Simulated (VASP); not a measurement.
Here is a VASP 6.6.1 calculation.

Contents of INCAR:

```
SYSTEM = TePt2
ALGO = Normal ; EDIFF = 1E-7
EDIFFG = -0.08 ; ENCUT = 500
GGA = PE ; GGA_COMPAT = .FALSE.
IBRION = 2 ; ISIF = 3
ISMEAR = 0 ; LASPH = .TRUE.
LCHARG = .FALSE. ; LREAL = .FALSE.
LWAVE = .FALSE. ; NELM = 120
NELMIN = 4 ; NSW = 36
PREC = Accurate ; SIGMA = 0.2
```

File KPOINTS:

```
k-points
0
G
  6 6 5
  0 0 0
```

POSCAR

```
TePt2
1.0
    3.9445821900      0.0000000000      0.0000000000
   -1.9722911000      3.4161083800      0.0000000000
    0.0000000000      0.0000000000      4.0212974000
Te Pt
1 2
Direct
    0.0000000000      0.0000000000      0.0000000000
    0.3333333300      0.6666666700      0.5000000000
    0.6666666700      0.3333333300      0.5000000000
```

Potentials or basis: VASP PAW PBE potentials, release 64 (Te, Pt).

Run with:

```console
$ cat potpaw_PBE.64/Te/POTCAR potpaw_PBE.64/Pt/POTCAR > POTCAR
$ mpirun -np 1 vasp_std > vasp.out
```

Question: What does it give for the relaxed cell?

Answer: a = 4.459 Å, b = 4.459 Å, c = 3.513 Å, α = 90.00°, β = 90.00°, γ = 120.00°.

Question: What does it give for the relaxed volume?

Answer: 20.16 Å³/atom.

Final structure:
```
Te Pt
1.0
     4.45872    0.00000    0.00000
    -2.22936    3.86137    0.00000
     0.00000    0.00000    3.51291
Te Pt
1 2
Cartesian
  0.0000 0.0000 0.0000
  0.0000 2.5742 1.7565
  2.2294 1.2871 1.7565
```

The PBE cell relaxation behind this (3 atoms in its input) took 3.7 min of wall time on one MPI rank of Intel Xeon 8481C. The host was shared, so the time is rough.
